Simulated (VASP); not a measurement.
# BaO in VASP: a series of runs, part 2 of 2

VASP 6.6.1.

## Step 3: Electric field gradients, LDA (19.55 Å³/atom)

This run uses another cell than the first one, of 19.55 Å³/atom.

Contents of INCAR:

```
ALGO     = Normal         # electronic algorithm
EDIFF    = 1E-8           # SCF threshold, eV
ENCUT    = 1000           # plane-wave cutoff, eV
GGA      = CA             # functional
GGA_COMPAT= F            
ISIF     = 2              # what is computed and relaxed
ISMEAR   = -1             # smearing method
LASPH    = T              # aspherical terms in the spheres
LCHARG   = F              # write CHGCAR
LEFG     = T            
LREAL    = F              # projectors in reciprocal space
LWAVE    = F              # write WAVECAR
NBANDS   = 15             # bands
NELM     = 120            # most SCF steps
PREC     = Accurate       # precision mode
SIGMA    = 0.02           # smearing width, eV
```

Contents of KPOINTS:

```
k-points
0
Gamma
  8 8 8
```

Contents of POSCAR:

```
BaO
1.0
    0.0000000000      2.6938617990      2.6938617990
    2.6938617990      0.0000000000      2.6938617990
    2.6938617990      2.6938617990      0.0000000000
Ba O
1 1
Direct
    0.0000000000      0.0000000000      0.0000000000
    0.5000000000      0.5000000000      0.5000000000
```

Potentials or basis: VASP PAW LDA potentials, release 64 (Ba_sv, O_h).

On the command line:

```sh
$ cat potpaw_LDA.64/Ba_sv/POTCAR potpaw_LDA.64/O_h/POTCAR > POTCAR
$ mpirun -np 1 vasp_std > vasp.out
```

OUTCAR:

```text
EDIFF = 1E-8
   ENCUT = 1000
   GGA = CA
   ISIF = 2
   ISMEAR = -1
   LASPH = T
   LREAL = F
   NELM = 120
   PREC = Accurate

 ion  position               nearest neighbor table
   1  0.000  0.000  0.000-   2 2.69   2 2.69   2 2.69   2 2.69   2 2.69   2 2.69
   2  0.500  0.500  0.500-   1 2.69   1 2.69   1 2.69   1 2.69   1 2.69   1 2.69

  LATTYP: Found a face centered cubic cell.
 ALAT       =     5.3877235980

  Lattice vectors:

 A1 = (   0.0000000000,   2.6938617990,   2.6938617990)
 A2 = (   2.6938617990,   0.0000000000,   2.6938617990)
 A3 = (   2.6938617990,   2.6938617990,   0.0000000000)

Analysis of symmetry for initial positions (statically):
=====================================================================
 Subroutine PRICEL returns:
 Original cell was already a primitive cell.

 Routine SETGRP: Setting up the symmetry group for a
 face centered cubic supercell.

 Subroutine GETGRP returns: Found 48 space group operations
 (whereof 48 operations were pure point group operations)
 out of a pool of 48 trial point group operations.

The static configuration has the point symmetry O_h .

Analysis of symmetry for dynamics (positions and initial velocities):
=====================================================================
 Subroutine PRICEL returns:
 Original cell was already a primitive cell.

 Routine SETGRP: Setting up the symmetry group for a
 face centered cubic supercell.

 Subroutine GETGRP returns: Found 48 space group operations
 (whereof 48 operations were pure point group operations)
 out of a pool of 48 trial point group operations.

The dynamic configuration has the point symmetry O_h .

 Subroutine INISYM returns: Found 48 space group operations
 (whereof 48 operations are pure point group operations),
 and found     1 'primitive' translations

----------------------------------------------------------------------------------------

                                     Primitive cell

  volume of cell :      39.0981

  direct lattice vectors                    reciprocal lattice vectors
     0.000000000  2.693861799  2.693861799    -0.185607146  0.185607146  0.185607146
     2.693861799  0.000000000  2.693861799     0.185607146 -0.185607146  0.185607146
     2.693861799  2.693861799  0.000000000     0.185607146  0.185607146 -0.185607146

  length of vectors
     3.809695891  3.809695891  3.809695891     0.321481007  0.321481007  0.321481007

  position of ions in fractional coordinates (direct lattice)
     0.000000000  0.000000000  0.000000000
     0.500000000  0.500000000  0.500000000

  ion indices of the primitive-cell ions
   primitive index   ion index
                 1           1
                 2           2

----------------------------------------------------------------------------------------

 KPOINTS: k-points

Automatic generation of k-mesh.
 Grid dimensions read from file:
 generate k-points for:    8    8    8

 Generating k-lattice:

  Cartesian coordinates                     Fractional coordinates (reciprocal lattice)
    -0.023200893  0.023200893  0.023200893     0.125000000  0.000000000  0.000000000
     0.023200893 -0.023200893  0.023200893     0.000000000  0.125000000  0.000000000
[... 80 lines left out ...]
  Fermi-wavevector in a.u.,A,eV,Ry     =   1.215429  2.296827 20.099439  1.477267
  Thomas-Fermi vector in A             =   2.350816
   LORBIT       =      0    0 simple, 1 ext, 2 COOP (PROOUT), +10 PAW based schemes
   GGA     = CA    functional components
   LHFCALC =     F    Hartree Fock is set to
   AEXX    =    0.0000 exact exchange contribution
   IVDW    =     0    specifies the selected vdW correction
   LEPSILON=     F    determine dielectric tensor
   LRPA    =     F    only Hartree local field effects (RPA)
 non-spin polarized calculation
  energy-cutoff  :     1000.00
  volume of cell :       39.10
 maximum number of plane-waves:      2826
   NGX = 19   NGY = 19   NGZ = 19

 number of electron      15.9999999 magnetization

 Free energy of the ion-electron system (eV)
  ---------------------------------------------------
  ext. energy  EPLUGINS =         0.00000000
  ---------------------------------------------------
  free energy    TOTEN  =       -13.08706334 eV

  energy without entropy =      -13.08706334  energy(sigma->0) =      -13.08706334

 E-fermi :   2.7965     XC(G=0): -10.4529

 val. band max:        2.3780141200   @ k =   0.5000   0.5000   0.0000
 cond. band min:       3.8619078986   @ k =   0.5000   0.5000   0.0000
 fundamental gap:      1.4838937786
 Fermi energy:         2.7964918538

 k-point     1 :       0.0000    0.0000    0.0000
  band No.  band energies     occupation
      1     -23.4514      2.00000
      2     -12.5881      2.00000
      3      -7.7728      2.00000
      4      -7.7728      2.00000
      5      -7.7728      2.00000
      6       1.7681      2.00000
      7       1.7681      2.00000
      8       1.7681      2.00000
      9       6.0444      0.00000
     10       6.8837      0.00000
     11       6.8837      0.00000
     12       6.8837      0.00000
     13       9.4181      0.00000
     14       9.4181      0.00000
[... 401 lines left out ...]
      2     -13.4130      2.00000
      3      -8.6046      2.00000
      4      -8.5705      2.00000
      5      -7.8775      2.00000
      6       0.4177      2.00000
      7       1.1983      2.00000
      8       1.2467      2.00000
      9       7.1217      0.00000
     10       7.7647      0.00000
     11      10.4807      0.00000
     12      10.6629      0.00000
     13      13.0040      0.00000
     14      14.5935      0.00000
     15      14.9820      0.00000

 [... further k-points ...]

------------------------ aborting loop because EDIFF is reached ----------------------------------------

  FORCE on cell =-STRESS in cart. coord.  units (eV):
  Direction    XX          YY          ZZ          XY          YZ          ZX
  --------------------------------------------------------------------------------------
  -------------------------------------------------------------------------------------
  Total        1.2026704      1.2026704      1.2026704      0.0000000      0.0000000      0.0000000
  in kB       49.2834692     49.2834692     49.2834692      0.0000000      0.0000000      0.0000000
  external PRESSURE =      49.2834692 kB  Pullay stress =       0.0000000 kB

 VOLUME and BASIS-vectors are now :
 -----------------------------------------------------------------------------
  energy-cutoff  :     1000.00
  volume of cell :       39.10
      direct lattice vectors                 reciprocal lattice vectors
     0.000000000  2.693861799  2.693861799    -0.185607146  0.185607146  0.185607146
     2.693861799  0.000000000  2.693861799     0.185607146 -0.185607146  0.185607146
     2.693861799  2.693861799  0.000000000     0.185607146  0.185607146 -0.185607146

 POSITION                                       TOTAL-FORCE (eV/Angst)
 -----------------------------------------------------------------------------------
      0.00000      0.00000      0.00000         0.000000     -0.000000      0.000000
      2.69386      2.69386      2.69386        -0.000000      0.000000     -0.000000
 -----------------------------------------------------------------------------------
    total drift:                                0.000000     -0.000000      0.000000

  FREE ENERGIE OF THE ION-ELECTRON SYSTEM (eV)
  ---------------------------------------------------
  free  energy   TOTEN  =       -13.0870633442 eV

  energy  without entropy=      -13.0870633442  energy(sigma->0) =      -13.08706334

 Electric field gradients (V/A^2)
---------------------------------------------------------------------
 ion       V_xx      V_yy      V_zz      V_xy      V_xz      V_yz
---------------------------------------------------------------------
   1       0.000    -0.000     0.000     0.000     0.000     0.000
   2       0.000     0.000    -0.000     0.002     0.002     0.002
---------------------------------------------------------------------

 Electric field gradients after diagonalization (V/A^2)
 (convention: |V_zz| > |V_xx| > |V_yy|)
----------------------------------------------------------------------
 ion       V_xx      V_yy      V_zz     asymmetry (V_yy - V_xx)/ V_zz
----------------------------------------------------------------------
   1      -0.000    -0.000     0.000       0.000
   2      -0.002    -0.002     0.004       0.000
----------------------------------------------------------------------

           NMR quadrupolar parameters

 Cq : quadrupolar parameter    Cq=e*Q*V_zz/h
 eta: asymmetry parameters     (V_yy - V_xx)/ V_zz
 Q  : nuclear electric quadrupole moment in mb (millibarn)
----------------------------------------------------------------------
 ion       Cq(MHz)       eta       Q (mb)
----------------------------------------------------------------------
   1       0.000       0.000       1.000
   2       0.000       0.000       1.000
----------------------------------------------------------------------
```

Wall time 55 s (1 thread of AMD EPYC 7R43 (Zen 3), shared host); peak memory 0.19 GiB.

What came out:

```yaml
Free_energy: -13.0871 eV
Pressure: 4.9 GPa
Band_gap_on_the_k_mesh: 1.48 eV
Largest_electric_field_gradient_by_atom: under 0.05 V/Å² on every atom
```

Caveat: the cell stands under pressure; spin-orbit coupling is left out, which moves the levels of the heavy elements. A k mesh can miss the band edges.

## Step 4: Electric field gradients, LDA (equal xx and yy strain of +2 %)

Contents of INCAR:

```
ALGO = Normal
EDIFF = 1E-8
ENCUT = 1000
GGA_COMPAT = False
ISIF = 2
ISMEAR = -1
LASPH = True
LCHARG = False
LEFG = True
LREAL = False
LWAVE = False
NBANDS = 15
NELM = 120
PREC = Accurate
SIGMA = 0.02
```

KPOINTS is that of step 3.

Contents of POSCAR:

```
BaO
1.0
    0.0000000000      2.8050000000      2.7500000000
    2.8050000000      0.0000000000      2.7500000000
    2.8050000000      2.8050000000      0.0000000000
Ba O
1 1
Direct
    0.0000000000      0.0000000000      0.0000000000
    0.5000000000      0.5000000000      0.5000000000
```

Potentials or basis: VASP PAW LDA potentials, release 64 (Ba_sv, O_h).

On the command line:

```sh
$ cat potpaw_LDA.64/Ba_sv/POTCAR potpaw_LDA.64/O_h/POTCAR > POTCAR
$ mpirun -np 1 vasp_std > vasp.out
```

OUTCAR:

```text
EDIFF = 1E-8
   ENCUT = 1000
   ISIF = 2
   ISMEAR = -1
   LASPH = True
   LREAL = False
   NELM = 120
   PREC = Accurate

 ion  position               nearest neighbor table
   1  0.000  0.000  0.000-   2 2.75   2 2.75   2 2.81   2 2.81   2 2.81   2 2.81
   2  0.500  0.500  0.500-   1 2.75   1 2.75   1 2.81   1 2.81   1 2.81   1 2.81

  LATTYP: Found a body centered tetragonal cell.
 ALAT       =     3.9668690425
 C/A-ratio  =     1.3864838847

  Lattice vectors:

 A1 = (   0.0000000000,  -2.8050000000,  -2.7500000000)
 A2 = (   0.0000000000,   2.8050000000,  -2.7500000000)
 A3 = (   2.8050000000,   0.0000000000,   2.7500000000)

Analysis of symmetry for initial positions (statically):
=====================================================================
 Subroutine PRICEL returns:
 Original cell was already a primitive cell.

 Routine SETGRP: Setting up the symmetry group for a
 body centered tetragonal supercell.

 Subroutine GETGRP returns: Found 16 space group operations
 (whereof 16 operations were pure point group operations)
[... 621 lines left out ...]
     2.805000000  0.000000000  2.750000000     0.178253119 -0.178253119  0.181818182
     2.805000000  2.805000000  0.000000000     0.178253119  0.178253119 -0.181818182

 POSITION                                       TOTAL-FORCE (eV/Angst)
 -----------------------------------------------------------------------------------
      0.00000      0.00000      0.00000         0.000000     -0.000000      0.000000
      2.80500      2.80500      2.75000        -0.000000      0.000000      0.000000
 -----------------------------------------------------------------------------------
    total drift:                               -0.000000     -0.000000     -0.000000

  FREE ENERGIE OF THE ION-ELECTRON SYSTEM (eV)
  ---------------------------------------------------
  free  energy   TOTEN  =       -13.0889168994 eV

  energy  without entropy=      -13.0889168994  energy(sigma->0) =      -13.08891690

 Electric field gradients (V/A^2)
---------------------------------------------------------------------
 ion       V_xx      V_yy      V_zz      V_xy      V_xz      V_yz
---------------------------------------------------------------------
   1      16.002    16.002   -32.003     0.000     0.000     0.000
   2       3.887     3.887    -7.774     0.002     0.002     0.002
---------------------------------------------------------------------

 Electric field gradients after diagonalization (V/A^2)
 (convention: |V_zz| > |V_xx| > |V_yy|)
----------------------------------------------------------------------
 ion       V_xx      V_yy      V_zz     asymmetry (V_yy - V_xx)/ V_zz
----------------------------------------------------------------------
   1      16.002    16.002   -32.003       0.000
   2       3.889     3.885    -7.774       0.001
----------------------------------------------------------------------

           NMR quadrupolar parameters

 Cq : quadrupolar parameter    Cq=e*Q*V_zz/h
 eta: asymmetry parameters     (V_yy - V_xx)/ V_zz
 Q  : nuclear electric quadrupole moment in mb (millibarn)
----------------------------------------------------------------------
 ion       Cq(MHz)       eta       Q (mb)
----------------------------------------------------------------------
   1      -0.077       0.000       1.000
   2      -0.019       0.001       1.000
----------------------------------------------------------------------
```

stdout:

```text
POSCAR found type information on POSCAR BaO
 POSCAR found :  2 types and       2 ions
 scaLAPACK will be used
 LDA part: xc-table for (Slater(with rela. corr.)+CA(PZ))
 , standard interpolation
 POSCAR, INCAR and KPOINTS ok, starting setup
 FFT: planning ... GRIDC
 FFT: planning ... GRID_SOFT
 FFT: planning ... GRID
 WAVECAR not read
 entering main loop
ion   1

ion   2
```

Wall time 2.4 min (1 thread of Intel Xeon Platinum 8259CL at 2.50GHz (Skylake/Cascade Lake), shared host); peak memory 0.28 GiB.

Results:

- Free energy: -13.0889 eV
- Pressure: -3.8 GPa
- Band gap on the k mesh: 1.77 eV
- Largest electric field gradient by atom: Ba -32.0; O -7.8 V/Å²

Electric field gradients, principal values (V/Å²):
```tsv
atom	least	middle	greatest (by size)
1 Ba	16.002	16.002	-32.003
2 O	3.885	3.889	-7.774
```

Caveat: the cell differs from its parent crystal (equal xx and yy strain of +2 %); the cell stands under tension; without QUAD_EFG the Cq values of the log hold for a quadrupole moment of 1 mb, not for the nuclei; spin-orbit coupling is left out, which moves the levels of the heavy elements. A k mesh can miss the band edges.

## Step 5: Summary

```csv
cell,gap on the mesh (eV),pressure (GPa)
"a = 3.837 Å, angles 60.0°, 2 atoms",1.58,2.8
"a = 3.810 Å, angles 60.0°, 2 atoms",1.48,4.9
"a = 3.928, b = 3.928, c = 3.967 Å, angles 59.7, 59.7, 60.7°, 2 atoms",1.77,-3.8
```

Alike in all rows: task electric field gradients; level LDA; potentials or basis VASP PAW LDA potentials, release 64 (Ba_sv, O_h); no spin polarisation; k mesh 8 × 8 × 8; cutoff (eV) 1000; smearing fermi-dirac 0.02 eV.

Caveats: spin-orbit coupling is left out, which moves the levels of the heavy elements; the cell stands under pressure (at least some runs); the cell stands under tension (at least some runs).

Total energies depend on the potentials used, so only differences within one code and one set of settings carry meaning.
